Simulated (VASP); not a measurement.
## Li17Nb16O48 (a cell with a defect): single point with PBE

The system is Li17Nb16O48 (a cell with a defect).

```
Li Nb O
1.0
     5.18990    2.99639    9.34445
    -5.18990    2.99639    9.34445
     0.00000   -5.99278    9.34445
Li Nb O
17 16 48
Direct
  0.34302 0.34235 0.34241
  0.10991 0.10954 0.10979
  0.35879 0.35883 0.85975
  0.11056 0.11010 0.60746
  0.35906 0.85944 0.35868
  0.11048 0.60732 0.11017
  0.36124 0.85916 0.85853
  0.11026 0.60971 0.61072
  0.85984 0.35863 0.35875
  0.60787 0.10995 0.11013
  0.85888 0.36080 0.85912
  0.61089 0.11005 0.60956
  0.85943 0.85863 0.36104
  0.60978 0.61066 0.11029
  0.85885 0.85853 0.85864
  0.61381 0.61346 0.61368
  0.41734 0.41774 0.41780
  0.50656 0.50616 0.50650
  0.24686 0.24649 0.24661
  0.49954 0.49920 0.00023
  0.24883 0.24966 0.75072
  0.49968 0.00016 0.49919
  0.25001 0.75059 0.24865
  0.50099 0.99796 0.99820
  0.24703 0.75169 0.75210
  0.00051 0.49914 0.49934
  0.75086 0.24869 0.24971
  0.99843 0.50076 0.99805
  0.75246 0.24665 0.75170
  0.99823 0.99815 0.50079
  0.75198 0.75201 0.24680
  0.00001 0.99961 0.99980
  0.74938 0.74907 0.74924
  0.13867 0.32079 0.44223
  0.32117 0.44204 0.13841
  0.44244 0.13825 0.32089
  0.19394 0.06851 0.38956
  0.38974 0.19362 0.06857
  0.06883 0.38948 0.19376
  0.14210 0.32253 0.94157
  0.32839 0.44426 0.63438
  0.44639 0.13758 0.82030
  0.19609 0.07065 0.88938
  0.38928 0.20750 0.56179
  0.07180 0.39047 0.69503
  0.13792 0.82030 0.44611
  0.32286 0.94144 0.14184
  0.44442 0.63427 0.32833
  0.20780 0.56167 0.38911
  0.39082 0.69501 0.07158
  0.07093 0.88924 0.19594
  0.14059 0.82113 0.94512
  0.32073 0.94771 0.64159
  0.44491 0.64025 0.82305
  0.19537 0.57229 0.88837
  0.39226 0.70042 0.57021
  0.07061 0.89118 0.69499
  0.63452 0.32817 0.44438
  0.82059 0.44594 0.13788
  0.94173 0.14173 0.32262
  0.69506 0.07164 0.39065
  0.88940 0.19585 0.07078
  0.56187 0.38919 0.20760
  0.64173 0.32031 0.94785
  0.82322 0.44465 0.64033
  0.94533 0.14031 0.82124
  0.69523 0.07030 0.89126
  0.88859 0.19510 0.57232
  0.57048 0.39198 0.70045
  0.64061 0.82287 0.44473
  0.82146 0.94504 0.14043
  0.94801 0.64145 0.32047
  0.70071 0.57019 0.39189
  0.89153 0.69490 0.07033
  0.57267 0.88830 0.19508
  0.64184 0.81924 0.94515
  0.81960 0.94503 0.64157
  0.94539 0.64142 0.81940
  0.69450 0.57057 0.89179
  0.89203 0.69421 0.57073
  0.57097 0.89159 0.69431
```

```json
{
  "Program": "VASP 6.6.1",
  "Task": "single point",
  "Functional": "PBE",
  "Potentials or basis": "VASP PAW PBE potentials, release 64 (Li_sv, Nb_sv, O)",
  "Cutoff": "520 eV",
  "k mesh": "1 × 1 × 1",
  "Occupations": "fermi-dirac, width 0.01 eV",
  "Spin": "no spin polarisation"
}
```

```yaml
Largest_force: 0.044 eV/Å
```

Forces in eV/Å, atoms in the order of the input:
```
Li  -0.002 -0.001  0.025
Li  -0.001  0.001  0.002
Li   0.000  0.002 -0.003
Li  -0.002 -0.004 -0.007
Li   0.001  0.001 -0.001
Li  -0.004  0.001 -0.006
Li   0.002 -0.003 -0.003
Li   0.002 -0.001 -0.007
Li   0.000 -0.001 -0.001
Li   0.001  0.000 -0.007
Li  -0.002  0.002 -0.001
Li   0.000 -0.001 -0.003
Li  -0.001 -0.001 -0.005
Li  -0.001  0.000 -0.006
Li   0.000  0.000  0.001
Li  -0.001  0.001 -0.008
Li   0.004  0.003 -0.001
Nb  -0.007  0.011  0.033
Nb  -0.001  0.001  0.028
Nb  -0.005  0.001  0.038
Nb   0.001 -0.001  0.042
Nb  -0.001 -0.011  0.025
Nb   0.002 -0.002  0.035
Nb  -0.005  0.006  0.043
Nb   0.006  0.004  0.036
Nb  -0.011  0.005  0.037
Nb  -0.004  0.000  0.035
Nb   0.012 -0.014  0.037
Nb  -0.009 -0.002  0.039
Nb   0.008  0.007  0.041
Nb   0.002 -0.001  0.042
Nb  -0.001 -0.002  0.032
Nb   0.005  0.001  0.026
O    0.000  0.008 -0.014
O    0.007  0.000 -0.009
O   -0.004 -0.004 -0.010
O   -0.008 -0.006 -0.017
O    0.010 -0.005 -0.017
O   -0.001  0.011 -0.018
O   -0.006  0.010 -0.013
O    0.008 -0.009 -0.012
O   -0.013 -0.006 -0.015
O   -0.010 -0.005 -0.009
O    0.004 -0.006 -0.007
O    0.007  0.008 -0.005
O    0.002  0.012 -0.015
O    0.009 -0.003 -0.011
O   -0.004 -0.007 -0.005
O   -0.010 -0.002 -0.010
O    0.005 -0.010 -0.010
O   -0.001  0.013 -0.008
O    0.000  0.010 -0.011
O    0.011 -0.003 -0.011
O   -0.006 -0.005 -0.006
O   -0.008 -0.006 -0.012
O    0.010 -0.009 -0.013
O   -0.007  0.010 -0.013
O    0.004  0.009 -0.013
O    0.009 -0.002 -0.016
O   -0.009 -0.006 -0.013
O   -0.007  0.004 -0.002
O    0.010 -0.004 -0.006
O    0.009  0.006 -0.008
O    0.003  0.013 -0.009
O    0.010 -0.007 -0.006
O   -0.011 -0.006 -0.012
O   -0.004 -0.009 -0.015
O    0.012 -0.001 -0.015
O    0.002  0.009 -0.013
O   -0.004  0.010 -0.005
O    0.010 -0.004 -0.013
O   -0.003 -0.006 -0.009
O   -0.007 -0.014 -0.017
O    0.010  0.000 -0.012
O   -0.007  0.010 -0.015
O    0.003  0.008 -0.009
O    0.004 -0.010 -0.010
O   -0.012  0.002 -0.011
O   -0.009 -0.003 -0.011
O    0.009 -0.010 -0.012
O   -0.004  0.012 -0.011
```

Levels at points of the mesh, in eV from the Fermi level:
```tsv
k point	band 271	band 272	band 273	band 274	band 275	band 276
(0.00, 0.00, 0.00)	-0.42	-0.28	-0.28	3.34	3.34	3.34
```

Run time: 18 min on 1 thread of Intel(R) Xeon(R) Platinum 8259CL CPU @ 2.50GHz (Skylake/Cascade Lake), with other jobs on the host, peak memory 1.1 GiB.

Caveat: the k points lie up to 0.73 Å⁻¹ apart; the cell carries a net charge on a neutralising background, which shifts energy and pressure; the cell is charged against a uniform background, so pressure and absolute levels hang on convention.
